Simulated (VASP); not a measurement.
A run of VASP 6.6.1:

Contents of INCAR:

```
SYSTEM = Rh
  PREC = Accurate
  ENCUT = 400
  EDIFF = 1E-8
  ISMEAR = 1
  SIGMA = 0.15
  LREAL = .False.
  LASPH = .True.
  NELM = 200
  ALGO = Normal
  ISIF = 2
  LWAVE = .False.
  LCHARG = .False.
  LMAXMIX = 4
  LDAU = .True.
  LDAUTYPE = 2
  LDAUL = 2
  LDAUU = 6
  LDAUJ = 0
  LDAUPRINT = 1
  LDIPOL = .True.
  IDIPOL = 3
  DIPOL = 0.5 0.5 0.500
  GGA = PE
  LEFG = .True.
  NBANDS = 14
  GGA_COMPAT = .False.
  NELMDL = -8
```

The input KPOINTS:

```
Automatic mesh
0
Gamma
  15 15 1
  0 0 0
```

The input POSCAR:

```
Rh
1.0
    2.5514810082      0.0000000000      0.0000000000
   -1.2757405041      2.2096473704      0.0000000000
    0.0000000000      0.0000000000     16.0000000000
Rh
1
Direct
    0.0000000000      0.0000000000      0.5000000000
```

Potentials or basis: VASP PAW PBE potentials, release 64 (Rh_pv).

Launch:

```sh
$ cat potpaw_PBE.64/Rh_pv/POTCAR > POTCAR
$ mpirun -np 1 vasp_std > vasp.out
```

Hardware: 1 thread of Intel Xeon 8481C (shared host).

Question: Estimate the wall time of this run.

Answer: It took 40 s on 1 thread of Intel Xeon 8481C, on a shared host, peak memory 0.18 GiB. Counts: scf iterations 27, k points 27.
